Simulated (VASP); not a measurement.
SiS2, 3 atoms in the cell. Symmetry: Fm-3m, No. 225, cubic system. The conventional cell has a = 5.740 Å, b = 5.740 Å, c = 5.740 Å, α = 90.00°, β = 90.00°, γ = 90.00°. Within 3.3 Å of Si (site symmetry m-3m) lie 8 S at 2.49 Å. S (site symmetry -43m) has 4 Si at 2.49 Å and 6 S at 2.87 Å within 3.3 Å. 

| Quantity | Value |
| --- | --- |
| Program | VASP 6.6.1 |
| Task | single point |
| Functional | PBE |
| Dispersion | D3(BJ) |
| Potentials or basis | VASP PAW PBE potentials, release 64 (Si, S) |
| Cutoff | 500 eV |
| k mesh | 6 × 6 × 6 |
| Occupations | gaussian, width 0.05 eV |
| Spin | no spin polarisation |
| Dipole correction | no |
| Further INCAR settings | ALGO = Normal; EDIFF = 1e-06; NBANDS = 15 |

Potentials or basis: VASP PAW PBE potentials, release 64 (Si, S).

The run is started by

```console
$ cat potpaw_PBE.64/Si/POTCAR potpaw_PBE.64/S/POTCAR > POTCAR
$ mpirun -np 1 vasp_std > vasp.out
```

Hardware: 1 thread of Intel(R) Xeon(R) 6975P-C (Granite Rapids), on a shared host.

Q: How long does it take, and how much memory?

A: Wall time 6.1 s on 1 thread of Intel(R) Xeon(R) 6975P-C (Granite Rapids), on a shared host, peak memory 0.17 GiB. Counts: scf iterations 12, k points 16.
